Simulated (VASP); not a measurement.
# Lu4Se4O12F3 (a cell with a defect) in VASP: molecular dynamics with r2SCAN+D3(BJ)

Aim: the molecular dynamics of Lu4Se4O12F3 (a cell with a defect) with r2SCAN+D3(BJ).

Program: VASP 6.6.1. These are calculated values, not measurements. Logs are shortened: lines on timing, memory, paths and dates and some standing lists are left out, and cuts for length are marked.

**1. The cell of the first run**

The cell holds a defect, 23 atoms: a = 6.545 Å, b = 6.898 Å, c = 7.103 Å, α = 90.00°, β = 98.07°, γ = 90.00°.

**2. Molecular dynamics, r2SCAN+D3(BJ)**

File POSCAR:

```
Lu4Se4O12F3
1.0
    6.5453430000      0.0000000000      0.0000000000
    0.0000000000      6.8982900000      0.0000000000
   -0.9972900000      0.0000000000      7.0327920000
Lu Se O F
4 4 12 3
Direct
    0.1472792500      0.6371242100      0.3193649200
    0.1167921100      0.8689522400      0.8209594200
    0.8614277400      0.1378577200      0.1801998400
    0.8653784400      0.3601287300      0.6706368000
    0.6636369700      0.6378383800      0.2271811600
    0.3417721100      0.3671607600      0.8076871100
    0.3426701900      0.1131169200      0.3043534500
    0.6432897100      0.8840103200      0.7152492400
    0.5071725500      0.2125585400      0.1191014600
    0.8269169500      0.0395734800      0.8693203000
    0.1734647800      0.4876568400      0.6308483600
    0.5208697700      0.2912277900      0.6676907200
    0.1720879800      0.1780496600      0.7904887400
    0.1651511400      0.9768289000      0.1313737800
    0.1626029000      0.2968325200      0.2935215000
    0.8563669900      0.8043756700      0.2323342800
    0.4651424900      0.8036688900      0.8669304300
    0.7638770100      0.6605333700      0.7054119500
    0.8161118500      0.4530906900      0.3785858300
    0.4873997000      0.6647537800      0.3692294400
    0.1635122900      0.5982512500      0.0438241200
    0.7912779200      0.1095433100      0.4776296800
    0.1708640100      0.9150084600      0.5247339400
```

File INCAR.step1:

```
ALGO = Normal
EDIFF = 1E-5
ENCUT = 490
GGA = PE
GGA_COMPAT = False
ISMEAR = -1
ISYM = 0
LASPH = True
LCHARG = False
LREAL = False
LWAVE = True
MAXMIX = 40
NCORE = 4
NELM = 120
NELMIN = 4
PREC = Normal
SIGMA = 0.05
```

File INCAR.step2:

```
ALGO = Normal
ANDERSEN_PROB = 0.0
EDIFF = 1E-5
ENCUT = 490
GGA_COMPAT = False
IBRION = 0
ISIF = 2
ISMEAR = -1
ISTART = 1
ISYM = 0
IVDW = 12
LASPH = True
LCHARG = False
LMIXTAU = True
LREAL = False
LWAVE = False
MAXMIX = 40
MDALGO = 1
METAGGA = R2SCAN
NCORE = 4
NELM = 120
NELMIN = 4
NSW = 30
POTIM = 1.5
PREC = Normal
RANDOM_SEED = 828271 0 0
SIGMA = 0.05
TEBEG = 1560.0
TEEND = 1560.0
VDW_A1 = 0.49484001
VDW_A2 = 5.73083694
VDW_S6 = 1.0
VDW_S8 = 0.78981345
```

File KPOINTS:

```
k-points
0
Gamma
  2 1 1
```

Potentials or basis: VASP PAW PBE potentials, release 64 (Lu, Se, O, F).

Run with:

```bash
$ cat potpaw_PBE.64/Lu/POTCAR potpaw_PBE.64/Se/POTCAR potpaw_PBE.64/O/POTCAR potpaw_PBE.64/F/POTCAR > POTCAR
$ cp INCAR.step1 INCAR
$ mpirun -np 4 vasp_std > vasp.out
$ cp INCAR.step2 INCAR
$ mpirun -np 4 vasp_std > vasp.out
```

OUTCAR:

```text
EDIFF = 1E-5
   ENCUT = 490
   IBRION = 0
   ISIF = 2
   ISMEAR = -1
   ISTART = 1
   ISYM = 0
   IVDW = 12
   LASPH = True
   LREAL = False
   METAGGA = R2SCAN
   NELM = 120
   NELMIN = 4
   NSW = 30
   POTIM = 1.5
   PREC = Normal
   TEBEG = 1560.0
 IVDW          = 12

 ion  position               nearest neighbor table
   1  0.147  0.637  0.319-  21 1.99  20 2.21  16 2.24  15 2.36  23 2.40  11 2.43  19 2.60  14 2.71
                             5 3.14
   2  0.117  0.869  0.821-  13 2.18  23 2.21  10 2.30  17 2.30  14 2.31  21 2.44  18 2.75   8 3.09
                             3 3.73
   3  0.861  0.138  0.180-  22 2.23  10 2.29  15 2.30  16 2.33  14 2.35   9 2.36  19 2.63   7 3.15
                             2 3.73   4 3.80
   4  0.865  0.360  0.671-  19 2.15  18 2.20  22 2.22  11 2.25  12 2.30  13 2.42  10 2.65   6 3.13
                             3 3.80
   5  0.664  0.638  0.227-  20 1.65  16 1.70  19 1.86   1 3.14
   6  0.342  0.367  0.808-  13 1.71  12 1.72  11 1.76   4 3.13
   7  0.343  0.113  0.304-  15 1.73  14 1.83   9 1.94   3 3.15
   8  0.643  0.884  0.715-  18 1.74  17 1.78  10 1.85   2 3.09
   9  0.507  0.213  0.119-   7 1.94   3 2.36
  10  0.827  0.040  0.869-   8 1.85   3 2.29   2 2.30   4 2.65
  11  0.173  0.488  0.631-   6 1.76   4 2.25   1 2.43
  12  0.521  0.291  0.668-   6 1.72   4 2.30
  13  0.172  0.178  0.790-   6 1.71   2 2.18   4 2.42
  14  0.165  0.977  0.131-   7 1.83   2 2.31   3 2.35   1 2.71
  15  0.163  0.297  0.294-   7 1.73   3 2.30   1 2.36
  16  0.856  0.804  0.232-   5 1.70   1 2.24   3 2.33
  17  0.465  0.804  0.867-   8 1.78   2 2.30
  18  0.764  0.661  0.705-   8 1.74   4 2.20   2 2.75
  19  0.816  0.453  0.379-   5 1.86   4 2.15   1 2.60   3 2.63
  20  0.487  0.665  0.369-   5 1.65   1 2.21
  21  0.164  0.598  0.044-   1 1.99   2 2.44
  22  0.791  0.110  0.478-   4 2.22   3 2.23
  23  0.171  0.915  0.525-   2 2.21   1 2.40

IMPORTANT INFORMATION: All symmetrisations will be switched off!
NOSYMM: (Re-)initialisation of all symmetry stuff for point group C_1.

----------------------------------------------------------------------------------------

                                     Primitive cell

  volume of cell :     317.5423

  direct lattice vectors                    reciprocal lattice vectors
     6.545343000  0.000000000  0.000000000     0.152780381  0.000000000  0.021665129
     0.000000000  6.898290000  0.000000000     0.000000000  0.144963462  0.000000000
    -0.997290000  0.000000000  7.032792000     0.000000000  0.000000000  0.142191039

  length of vectors
     6.545343000  6.898290000  7.103150756     0.154308855  0.144963462  0.142191039

  position of ions in fractional coordinates (direct lattice)
     0.147279250  0.637124210  0.319364920
     0.116792110  0.868952240  0.820959420
     0.861427740  0.137857720  0.180199840
     0.865378440  0.360128730  0.670636800
     0.663636970  0.637838380  0.227181160
     0.341772110  0.367160760  0.807687110
[... 108 lines left out ...]
   EFERMI_NEDOS =   21; number of points for ismear=-14 and -15
   IALGO  =     38    algorithm
   IMIX   =      4    mixing-type and parameters
     AMIX     =   0.40;   BMIX     =  1.00
     AMIX_MAG =   1.60;   BMIX_MAG =  1.00
  volume/ion in A,a.u.               =      13.81        93.17
  Fermi-wavevector in a.u.,A,eV,Ry     =   1.441985  2.724957 28.290892  2.079322
  Thomas-Fermi vector in A             =   2.560556
   LORBIT       =      0    0 simple, 1 ext, 2 COOP (PROOUT), +10 PAW based schemes
   METAGGA = R2SCAN    functional components
   LHFCALC =     F    Hartree Fock is set to
   AEXX    =    0.0000 exact exchange contribution
   IVDW    =    12    specifies the selected vdW correction
   LEPSILON=     F    determine dielectric tensor
   LRPA    =     F    only Hartree local field effects (RPA)
 molecular dynamics for ions
 non-spin polarized calculation
  energy-cutoff  :      490.00
  volume of cell :      317.54
 maximum number of plane-waves:      7825
   NGX = 23   NGY = 25   NGZ = 25

--------------------------------------- Ionic step        1  -------------------------------------------

 number of electron     216.9999872 magnetization

 Free energy of the ion-electron system (eV)
  ---------------------------------------------------
  ext. energy  EPLUGINS =         0.00000000
  ---------------------------------------------------
  free energy    TOTEN  =      -341.40254880 eV

  energy without entropy =     -341.35747485  energy(sigma->0) =     -341.38001182

------------------------ aborting loop because EDIFF is reached ----------------------------------------

 Edisp (eV)   -1.97999

 E8    (eV) :    -0.6080
[... 194 lines left out ...]
  ENERGY OF THE ELECTRON-ION-THERMOSTAT SYSTEM (eV)
  ---------------------------------------------------
% ion-electron   TOTEN  =      -343.756884  see above
  kinetic energy EKIN   =         4.911270
  kin. lattice  EKIN_LAT=         0.000000  (temperature 1727.05 K)
  nose potential ES     =         0.000000
  nose kinetic   EPS    =         0.000000
  ---------------------------------------------------
  total energy   ETOTAL =      -338.845614 eV

[... ionic steps 4 to 27 ...]

--------------------------------------- Ionic step       28  -------------------------------------------

 number of electron     217.0000098 magnetization

------------------------ aborting loop because EDIFF is reached ----------------------------------------
[... 137 lines left out ...]
--------------------------------------- Ionic step       30  -------------------------------------------

 number of electron     217.0000128 magnetization

 Free energy of the ion-electron system (eV)
  ---------------------------------------------------
  ext. energy  EPLUGINS =         0.00000000
  ---------------------------------------------------
  free energy    TOTEN  =      -340.64291428 eV

  energy without entropy =     -340.57373119  energy(sigma->0) =     -340.60832273

 E-fermi :   4.4157     XC(G=0): -11.0465

 val. band max:        4.4104566778   @ k =   0.5000   0.0000   0.0000
 cond. band min:       4.4209104685   @ k =   0.0000   0.0000   0.0000
 fundamental gap:      0.0104537907
 Fermi energy:         4.4156828507

 k-point     1 :       0.0000    0.0000    0.0000
  band No.  band energies     occupation
      1     -54.6240      2.00000
      2     -54.3529      2.00000
      3     -54.2515      2.00000
      4     -53.8520      2.00000
      5     -25.3585      2.00000
      6     -25.2849      2.00000
[... 112 lines left out ...]
    119       7.6476      0.00000
    120       7.7283      0.00000

 k-point     2 :       0.5000    0.0000    0.0000
  band No.  band energies     occupation
      1     -54.6240      2.00000
      2     -54.3529      2.00000
      3     -54.2515      2.00000
      4     -53.8520      2.00000
      5     -25.3588      2.00000
      6     -25.2847      2.00000
[... 112 lines left out ...]
    119       7.6779      0.00000
    120       7.8878      0.00000
 [bands above 120 left out]

------------------------ aborting loop because EDIFF is reached ----------------------------------------

 Edisp (eV)   -1.98124

 E8    (eV) :    -0.6087
[... 52 lines left out ...]
  ENERGY OF THE ELECTRON-ION-THERMOSTAT SYSTEM (eV)
  ---------------------------------------------------
% ion-electron   TOTEN  =      -342.624150  see above
  kinetic energy EKIN   =         3.784859
  kin. lattice  EKIN_LAT=         0.000000  (temperature 1330.95 K)
  nose potential ES     =         0.000000
  nose kinetic   EPS    =         0.000000
  ---------------------------------------------------
  total energy   ETOTAL =      -338.839291 eV
```

OUTCAR.step1:

```text
EDIFF = 1E-5
   ENCUT = 490
   GGA = PE
   ISMEAR = -1
   ISYM = 0
[... 477 lines left out ...]
      4.11717      4.39999      1.59772         0.187727     -3.665870     -3.122401
      1.43152      2.53278      5.68030         1.858273      0.298571      0.032120
[... 15 lines left out ...]
      4.70285      0.75566      3.35907         0.421270     -0.255766     -0.295521
      0.59505      6.31199      3.69034        -0.329827     -1.171288      0.207040
 -----------------------------------------------------------------------------------
    total drift:                                0.007213     -0.004798     -0.002801

  FREE ENERGIE OF THE ION-ELECTRON SYSTEM (eV)
  ---------------------------------------------------
  free  energy   TOTEN  =      -143.6458707497 eV

  energy  without entropy=     -143.6004497349  energy(sigma->0) =     -143.62316024
```

OSZICAR.step1:

```text
N       E                     dE             d eps       ncg     rms          rms(c)
DAV:   1     0.444898798288E+04    0.44490E+04   -0.63055E+04   888   0.477E+03
DAV:   2     0.117640188592E+04   -0.32726E+04   -0.29894E+04   704   0.138E+03
DAV:   3     0.466455740099E+02   -0.11298E+04   -0.10573E+04   632   0.404E+02
DAV:   4    -0.152367345302E+03   -0.19901E+03   -0.19423E+03   606   0.147E+02
DAV:   5    -0.167641668220E+03   -0.15274E+02   -0.15028E+02   672   0.425E+01    0.408E+01
DAV:   6    -0.142181949682E+03    0.25460E+02   -0.11620E+02   896   0.682E+01    0.190E+01
DAV:   7    -0.143730993969E+03   -0.15490E+01   -0.22853E+01   736   0.177E+01    0.108E+01
DAV:   8    -0.143702781226E+03    0.28213E-01   -0.39946E+00   840   0.157E+01    0.374E+00
DAV:   9    -0.143622884402E+03    0.79897E-01   -0.95008E-01   840   0.892E+00    0.106E+00
DAV:  10    -0.143642355109E+03   -0.19471E-01   -0.31976E-01   800   0.313E+00    0.591E-01
DAV:  11    -0.143643929456E+03   -0.15743E-02   -0.38425E-02   728   0.119E+00    0.294E-01
DAV:  12    -0.143645390399E+03   -0.14609E-02   -0.97177E-03   752   0.140E+00    0.103E-01
DAV:  13    -0.143645599657E+03   -0.20926E-03   -0.26082E-03   840   0.732E-01    0.560E-02
DAV:  14    -0.143645804347E+03   -0.20469E-03   -0.17486E-03   640   0.291E-01    0.412E-02
DAV:  15    -0.143645837223E+03   -0.32876E-04   -0.28324E-04   624   0.311E-01    0.227E-02
DAV:  16    -0.143645850833E+03   -0.13610E-04   -0.10798E-04   592   0.144E-01    0.134E-02
DAV:  17    -0.143645860870E+03   -0.10037E-04   -0.70758E-05   456   0.785E-02    0.442E-03
DAV:  18    -0.143645870750E+03   -0.98796E-05   -0.98816E-05   456   0.725E-02
   1 F= -.14364587E+03 E0= -.14362316E+03  d E =-.454210E-01
```

Wall time 12 min (4 MPI ranks of AMD EPYC 9R45 (Zen 5), shared host); peak memory 0.21 GiB.

Results:

```
Dispersion energy per atom : -0.086 eV
```

The path:
```tsv
step	potential energy change (eV)	largest force (eV/Å)	pressure (GPa)	volume (Å³)	temperature (K)
1	0.0000	4.4651	-3.52	317.54	1597
2	-0.2100	4.4479	-2.96	317.54	1670
3	-0.3744	4.4269	-2.38	317.54	1727
4	-0.4854	4.3845	-1.71	317.54	1766
5	-0.5476	4.2791	-1.07	317.54	1788
6	-0.5760	4.0691	-0.44	317.54	1798
7	-0.5909	4.4588	0.05	317.54	1803
8	-0.6103	4.6207	0.40	317.54	1810
9	-0.6418	4.3720	0.44	317.54	1821
10	-0.6811	4.3035	0.41	317.54	1835
11	-0.7157	4.5967	0.20	317.54	1847
12	-0.7301	4.7323	-0.15	317.54	1852
13	-0.7108	4.6488	-0.52	317.54	1845
14	-0.6464	4.2995	-0.91	317.54	1823
15	-0.5259	3.6754	-1.23	317.54	1781
16	-0.3367	2.9297	-1.43	317.54	1714
17	-0.0687	3.6149	-1.44	317.54	1620
18	0.2780	5.5720	-1.30	317.54	1499
19	0.6775	7.7766	-1.00	317.54	1360
20	1.0646	9.8171	-0.71	317.54	1226
21	1.3432	11.1227	-0.45	317.54	1130
22	1.4317	11.2143	-0.42	317.54	1099
23	1.3191	10.0075	-0.52	317.54	1137
24	1.0768	7.8763	-0.83	317.54	1220
25	0.8118	5.4227	-1.05	317.54	1312
26	0.6101	3.7521	-1.13	317.54	1382
27	0.5129	3.7196	-1.06	317.54	1416
28	0.5221	3.6048	-0.79	317.54	1413
29	0.6157	3.5759	-0.28	317.54	1381
30	0.7584	4.0767	0.24	317.54	1331
```

Caveat: the k points lie up to 0.91 Å⁻¹ apart, too coarse for converged energies, forces and pressures; the cutoff is under 1.25 times the usual one of these potentials, so pressure, stress and relaxed cells hold a basis-set (Pulay) error; the PAW data sets were made with another functional, which shifts forces and pressure a little; spin-orbit coupling is left out, which moves the levels of the heavy elements.
